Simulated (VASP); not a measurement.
# Os3Pd (I4/mmm) in VASP: relaxation of cell and atoms with PBE

Aim: the relaxation of cell and atoms of Os3Pd with PBE.

Everything below comes from runs of VASP 6.6.1. Logs are shortened: lines on timing, memory, paths and dates and some standing lists are left out, and cuts for length are marked.

## 1. The cell of the first run

Symmetry: I4/mmm, No. 139, tetragonal system. The conventional cell has a = 3.847 Å, b = 3.847 Å, c = 7.802 Å, α = 90.00°, β = 90.00°, γ = 90.00°. Pd (site symmetry 4/mmm) has 12 Os at 2.72 to 2.74 Å within 3.6 Å. Os (site symmetry 4/mmm) has 4 Pd at 2.72 Å and 8 Os at 2.74 Å within 3.6 Å. Within 3.6 Å of Os (site symmetry -4m2) lie 8 Os at 2.72 to 2.74 Å and 4 Pd at 2.74 Å.

## 2. Relaxation of cell and atoms, PBE

The input, INCAR:

```
SYSTEM = Os3Pd
PREC     = Accurate       ! precision mode
ENCUT    = 600            ! plane-wave cutoff, eV
EDIFF    = 1E-7           ! SCF threshold, eV
ISMEAR   = 0              ! smearing method
SIGMA    = 0.1            ! smearing width, eV
LREAL    = .FALSE.        ! projectors in reciprocal space
LASPH    = .TRUE.         ! aspherical terms in the spheres
NELM     = 80             ! most SCF steps
ALGO     = Fast           ! electronic algorithm
ISIF     = 3              ! what is computed and relaxed
LWAVE    = .FALSE.        ! write WAVECAR
LCHARG   = .FALSE.        ! write CHGCAR
GGA      = PE             ! functional
IBRION   = 2              ! ionic algorithm
NSW      = 100            ! ionic steps
EDIFFG   = -0.01          ! ionic threshold
```

The input, KPOINTS:

```
Automatic mesh
0
G
  16 16 16
  0 0 0
```

The input, POSCAR:

```
Os3Pd
1.0
   -1.9236659703      1.9236659703      3.9007993375
    1.9236659703     -1.9236659703      3.9007993375
    1.9236659703      1.9236659703     -3.9007993375
Pd Os
1 3
Direct
    0.0000000000      0.0000000000      0.0000000000
    0.5000000000      0.5000000000      0.0000000000
    0.2500000000      0.7500000000      0.5000000000
    0.7500000000      0.2500000000      0.5000000000
```

Potentials or basis: VASP PAW PBE potentials, release 64 (Pd, Os).

Started as:

```console
$ cat potpaw_PBE.64/Pd/POTCAR potpaw_PBE.64/Os/POTCAR > POTCAR
$ mpirun -np 1 vasp_std > vasp.out
```

OUTCAR:

```text
SYSTEM = Os3Pd
   PREC = Accurate
   ENCUT = 600
   EDIFF = 1E-7
   ISMEAR = 0
   LREAL = .FALSE.
   LASPH = .TRUE.
   NELM = 80
   ISIF = 3
   GGA = PE
   IBRION = 2
   NSW = 100
   EDIFFG = -0.01

 ion  position               nearest neighbor table
   1  0.000  0.000  0.000-   2 2.72   2 2.72   2 2.72   2 2.72   4 2.74   3 2.74   4 2.74   3 2.74
                             4 2.74   4 2.74   3 2.74   3 2.74
   2  0.500  0.500  0.000-   1 2.72   1 2.72   1 2.72   1 2.72   4 2.74   3 2.74   4 2.74   4 2.74
                             3 2.74   3 2.74   4 2.74   3 2.74
   3  0.250  0.750  0.500-   4 2.72   4 2.72   4 2.72   4 2.72   2 2.74   1 2.74   2 2.74   2 2.74
                             1 2.74   1 2.74   2 2.74   1 2.74
   4  0.750  0.250  0.500-   3 2.72   3 2.72   3 2.72   3 2.72   2 2.74   1 2.74   2 2.74   1 2.74
                             2 2.74   2 2.74   1 2.74   1 2.74

  LATTYP: Found a body centered tetragonal cell.
 ALAT       =     3.8473319406
 C/A-ratio  =     2.0277945328

  Lattice vectors:

 A1 = (  -1.9236659703,   1.9236659703,   3.9007993375)
 A2 = (   1.9236659703,  -1.9236659703,   3.9007993375)
 A3 = (   1.9236659703,   1.9236659703,  -3.9007993375)

Analysis of symmetry for initial positions (statically):
=====================================================================
 Subroutine PRICEL returns:
 Original cell was already a primitive cell.

 Routine SETGRP: Setting up the symmetry group for a
 body centered tetragonal supercell.

 Subroutine GETGRP returns: Found 16 space group operations
 (whereof 16 operations were pure point group operations)
 out of a pool of 16 trial point group operations.

The static configuration has the point symmetry D_4h.

Analysis of symmetry for dynamics (positions and initial velocities):
=====================================================================
 Subroutine PRICEL returns:
 Original cell was already a primitive cell.

 Routine SETGRP: Setting up the symmetry group for a
 body centered tetragonal supercell.

 Subroutine GETGRP returns: Found 16 space group operations
 (whereof 16 operations were pure point group operations)
 out of a pool of 16 trial point group operations.

The dynamic configuration has the point symmetry D_4h.

 Subroutine INISYM returns: Found 16 space group operations
 (whereof 16 operations are pure point group operations),
 and found     1 'primitive' translations

----------------------------------------------------------------------------------------

                                     Primitive cell

  volume of cell :      57.7395

  direct lattice vectors                    reciprocal lattice vectors
    -1.923665970  1.923665970  3.900799338     0.000000000  0.259920385  0.128178857
     1.923665970 -1.923665970  3.900799338     0.259920385  0.000000000  0.128178857
     1.923665970  1.923665970 -3.900799338     0.259920385  0.259920385  0.000000000

  length of vectors
     4.755756197  4.755756197  4.755756197     0.289807567  0.289807567  0.367582934

  position of ions in fractional coordinates (direct lattice)
     0.000000000  0.000000000  0.000000000
     0.500000000  0.500000000  0.000000000
     0.250000000  0.750000000  0.500000000
     0.750000000  0.250000000  0.500000000

  ion indices of the primitive-cell ions
   primitive index   ion index
                 1           1
                 2           2
                 3           3
                 4           4

[... 76 lines left out ...]
   NFREE  =      1    steps in history (QN), initial steepest desc. (CG)
   ISIF   =      3    stress and relaxation
   ISYM   =      2    0-nonsym 1-usesym 2-fastsym
   POTIM  = 0.5000    time-step for ionic-motion
   TEBEG  =    0.0;   TEEND  =   0.0 temperature during run
   PSTRESS=    0.0 pullay stress
   NELECT =      34.0000    total number of electrons
   NUPDOWN=      -1.0000    fix difference up-down
   EMIN   =  10.00;   EMAX   =-10.00  energy-range for DOS
   EFERMI =   0.00;   METHOD = LEGACY
   ISMEAR =     0;   SIGMA  =   0.10  broadening in eV -4-tet -1-fermi 0-gaus
   EFERMI_NEDOS =   21; number of points for ismear=-14 and -15
   IALGO  =     68    algorithm
   IMIX   =      4    mixing-type and parameters
     AMIX     =   0.40;   BMIX     =  1.00
     AMIX_MAG =   1.60;   BMIX_MAG =  1.00
  volume/ion in A,a.u.               =      14.43        97.41
  Fermi-wavevector in a.u.,A,eV,Ry     =   1.372177  2.593039 25.618001  1.882870
  Thomas-Fermi vector in A             =   2.497808
   LORBIT       =      0    0 simple, 1 ext, 2 COOP (PROOUT), +10 PAW based schemes
   GGA     = PE    functional components
   LHFCALC =     F    Hartree Fock is set to
   AEXX    =    0.0000 exact exchange contribution
   IVDW    =     0    specifies the selected vdW correction
   LEPSILON=     F    determine dielectric tensor
   LRPA    =     F    only Hartree local field effects (RPA)
 conjugate gradient relaxation of ions
 non-spin polarized calculation
 RMM-DIIS sequential band-by-band and
 Gauss-broadening in eV      SIGMA  =   0.10
  energy-cutoff  :      600.00
  volume of cell :       57.74
 maximum number of plane-waves:      1959
 NGX is ok and might be reduce to    40

--------------------------------------- Ionic step        1  -------------------------------------------

 number of electron      33.9999999 magnetization

 Free energy of the ion-electron system (eV)
  ---------------------------------------------------
  ext. energy  EPLUGINS =         0.00000000
  ---------------------------------------------------
  free energy    TOTEN  =       -37.69459688 eV

  energy without entropy =      -37.67290254  energy(sigma->0) =      -37.68374971

------------------------ aborting loop because EDIFF is reached ----------------------------------------

  FORCE on cell =-STRESS in cart. coord.  units (eV):
  Direction    XX          YY          ZZ          XY          YZ          ZX
  --------------------------------------------------------------------------------------
  -------------------------------------------------------------------------------------
  Total       -0.0853670     -0.0853670      0.1598894      0.0000000      0.0000000      0.0000000
  in kB       -2.3687950     -2.3687950      4.4366730      0.0000000      0.0000000      0.0000000
  external PRESSURE =      -0.1003057 kB  Pullay stress =       0.0000000 kB

 VOLUME and BASIS-vectors are now :
 -----------------------------------------------------------------------------
  energy-cutoff  :      600.00
  volume of cell :       57.74
      direct lattice vectors                 reciprocal lattice vectors
    -1.923665970  1.923665970  3.900799338     0.000000000  0.259920385  0.128178857
     1.923665970 -1.923665970  3.900799338     0.259920385  0.000000000  0.128178857
     1.923665970  1.923665970 -3.900799338     0.259920385  0.259920385  0.000000000

 POSITION                                       TOTAL-FORCE (eV/Angst)
 -----------------------------------------------------------------------------------
      0.00000      0.00000      0.00000         0.000000      0.000000      0.000000
      0.00000      0.00000      3.90080         0.000000      0.000000      0.000000
      1.92367      0.00000      1.95040        -0.000000     -0.000000     -0.000000
      0.00000      1.92367      1.95040         0.000000      0.000000     -0.000000
 -----------------------------------------------------------------------------------
    total drift:                               -0.000000     -0.000000      0.000000

  FREE ENERGIE OF THE ION-ELECTRON SYSTEM (eV)
  ---------------------------------------------------
  free  energy   TOTEN  =       -37.6945968800 eV

  energy  without entropy=      -37.6729025430  energy(sigma->0) =      -37.68374971

--------------------------------------- Ionic step        2  -------------------------------------------

 number of electron      33.9999999 magnetization

 Free energy of the ion-electron system (eV)
  ---------------------------------------------------
  ext. energy  EPLUGINS =         0.00000000
  ---------------------------------------------------
  free energy    TOTEN  =       -37.69478497 eV

  energy without entropy =      -37.67327328  energy(sigma->0) =      -37.68402913

 E-fermi :   9.4876     XC(G=0): -13.7609

 val. band max:        9.4813978059   @ k =  -0.1250  -0.4375   0.0625
 cond. band min:       9.4894164648   @ k =   0.4375   0.0625   0.0625
 fundamental gap:      0.0080186589
 Fermi energy:         9.4875830306

 k-point     1 :       0.0000    0.0000    0.0000
  band No.  band energies     occupation
      1      -0.5804      2.00000
      2       2.3324      2.00000
      3       2.8873      2.00000
      4       3.7289      2.00000
      5       3.8714      2.00000
      6       4.8326      2.00000
[... 565 lines left out ...]
     20      11.3382      0.00000
     21      12.3593      0.00000

 [... further k-points ...]

------------------------ aborting loop because EDIFF is reached ----------------------------------------

  FORCE on cell =-STRESS in cart. coord.  units (eV):
  Direction    XX          YY          ZZ          XY          YZ          ZX
  --------------------------------------------------------------------------------------
  -------------------------------------------------------------------------------------
  Total        0.0291185      0.0291185     -0.0277976      0.0000000      0.0000000     -0.0000000
  in kB        0.8081003      0.8081003     -0.7714424      0.0000000      0.0000000     -0.0000000
  external PRESSURE =       0.2815861 kB  Pullay stress =       0.0000000 kB

 VOLUME and BASIS-vectors are now :
 -----------------------------------------------------------------------------
  energy-cutoff  :      600.00
  volume of cell :       57.73
      direct lattice vectors                 reciprocal lattice vectors
    -1.921685398  1.921685398  3.908321532     0.000000000  0.260188270  0.127932156
     1.921685398 -1.921685398  3.908321532     0.260188270  0.000000000  0.127932156
     1.921685398  1.921685398 -3.908321532     0.260188270  0.260188270  0.000000000

 POSITION                                       TOTAL-FORCE (eV/Angst)
 -----------------------------------------------------------------------------------
      0.00000      0.00000      0.00000        -0.000000      0.000000     -0.000000
      0.00000      0.00000      3.90832        -0.000000      0.000000     -0.000000
      1.92169      0.00000      1.95416        -0.000000     -0.000000      0.000000
      0.00000      1.92169      1.95416         0.000000     -0.000000      0.000000
 -----------------------------------------------------------------------------------
    total drift:                               -0.000000     -0.000000      0.000000

  FREE ENERGIE OF THE ION-ELECTRON SYSTEM (eV)
  ---------------------------------------------------
  free  energy   TOTEN  =       -37.6947849718 eV

  energy  without entropy=      -37.6732732800  energy(sigma->0) =      -37.68402913

 reached required accuracy - stopping structural energy minimisation
```

Run time: 9.8 min. Hardware: 1 thread of Intel Xeon 6975P-C (Granite Rapids), shared host; peak memory 0.67 GiB.

Results:

```
Free energy                           : -37.6948 eV
Relaxed volume                        : 14.43 Å³/atom
Relaxed cell                          : a = 4.760 Å, b = 4.760 Å, c = 4.760 Å, α = 132.38°, β = 132.38°, γ = 69.63°
Space group after relaxing (to 0.1 Å) : I4/mmm (No. 139)
Energy gained by relaxing             : 0.0 meV/atom
Ionic steps                           : 2
Pressure after relaxing               : 0.0 GPa
Band gap on the k mesh                : zero (bands 17 and 18 overlap by 1.96 eV)
```

Step by step:
| step | energy change (eV) | largest force (eV/Å) | pressure (GPa) | volume (Å³) |
| --- | --- | --- | --- | --- |
| 1 | 0.0000 | 0.0000 | -0.01 | 57.74 |
| 2 | -0.0002 | 0.0000 | 0.03 | 57.73 |

Final structure:
```
Pd Os
1.0
    -1.92169    1.92169    3.90832
     1.92169   -1.92169    3.90832
     1.92169    1.92169   -3.90832
Pd Os
1 3
Direct
  0.00000 0.00000 0.00000
  0.50000 0.50000 0.00000
  0.25000 0.75000 0.50000
  0.75000 0.25000 0.50000
```

Levels at points of the mesh, in eV from the Fermi level:
```tsv
k point	band 15	band 16	band 17	band 18	band 19	band 20
(0.00, 0.00, 0.00)	-0.63	-0.32	1.09	1.61	1.95	1.95
(0.50, 0.00, 0.00)	-1.09	-0.74	-0.72	-0.58	-0.10	0.36
(0.50, 0.50, 0.00)	-1.32	-0.23	-0.22	0.01	0.79	1.11
(0.50, 0.50, 0.50)	-0.58	0.96	0.98	1.18	2.12	2.12
```

Caveat: spin-orbit coupling is left out, which moves the levels of the heavy elements.
